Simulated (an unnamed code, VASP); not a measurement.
**Two plane-wave programs on FeNi3**

File INCAR:

```
SYSTEM = FeNi3
PREC = Accurate
ENCUT = 520
EDIFF = 1E-7
ISMEAR = 0
SIGMA = 0.1
LREAL = .FALSE.
LASPH = .TRUE.
NELM = 150
ALGO = Normal
ISIF = 2
LWAVE = .FALSE.
LCHARG = .FALSE.
ISPIN = 2
MAGMOM = 3.13 0.75 0.75 0.75
LORBIT = 11
LMAXMIX = 4
GGA = PS
NBANDS = 31
```

Contents of KPOINTS:

```
regular mesh
0
G
  12 12 12
  0 0 0
```

POSCAR

```
FeNi3
1.0
    3.4176031807      0.0000000000      0.0000000000
    0.0000000000      3.4176031807      0.0000000000
    0.0000000000      0.0000000000      3.4176031807
Fe Ni
1 3
Direct
    0.0000000000      0.0000000000      0.0000000000
    0.0000000000      0.5000000000      0.5000000000
    0.5000000000      0.0000000000      0.5000000000
    0.5000000000      0.5000000000      0.0000000000
```

Input for the unnamed code:

```yaml
crystal:
  lattice:
    - [3.4176031807, 0.0, 0.0]
    - [0.0, 3.4176031807, 0.0]
    - [0.0, 0.0, 3.4176031807]
  atoms:
    - { symbol: Fe, position: [0.0, 0.0, 0.0], spin: 3.13 }
    - { symbol: Ni, position: [0.0, 0.5, 0.5], spin: 0.75 }
    - { symbol: Ni, position: [0.5, 0.0, 0.5], spin: 0.75 }
    - { symbol: Ni, position: [0.5, 0.5, 0.0], spin: 0.75 }
basis:
  ecutwfc: 420
kpoints:
  mp_grid: { grid: [12, 12, 12] }
hamiltonian:
  xc: pbesol
scf:
  occupations: { method: gaussian, width: 0.1 }
output:
  forces: true
  stress: true
  eigenvalues: true
  populations: true
magnetization:
  spin_polarized: true
```

Alike in both runs: task single point; functional PBEsol; k mesh 12 × 12 × 12; occupations gaussian, width 0.1 eV; collinear spin.

|  | VASP | unnamed code |
| --- | --- | --- |
| version | VASP 6.6.1 | unnamed code |
| potentials or method | VASP PAW PBE potentials, release 64 (Fe, Ni) | scalar-relativistic, plane waves, PAW |
| plane-wave cutoff (eV) | 520 | 420 |
| valence electrons in the cell | 38 | 70 |

The unnamed code gave:

| Item | Value |
| --- | --- |
| gap on the k mesh at the Fermi level (eV) | none |
| pressure (GPa) | 16.3 |
| net moment per atom (μB) | 1.18 |
| size of the moment on the site where the two differ most (μB) | 0.68 |

What did VASP give for the same quantities?

gap on the k mesh at the Fermi level (eV): none; pressure (GPa): 16.0; net moment per atom (μB): 1.17; size of the moment on the site where the two differ most (μB): 0.62.

VASP's potentials were made for PBE, not for PBEsol. Site moments also hang on the region over which each program counts them. A gap of «none» marks a metal or a gap that the smearing closes. VASP's potentials hold 38 valence electrons a cell and the unnamed code's 70, so a difference there can come from the potentials and not from the codes.

How long it took:

- unnamed code: 29 s of wall time on 1 thread of an Arm Neoverse V2, started by `dft run input.yaml --threads 1 --pin off --max-ram 2560MiB --backend cpu --events-out ev --progress --plain --runs-dir out`.

Each run was timed once on a shared host, so it is rough. A time includes anything else that the run computed. The unnamed code was a development build.
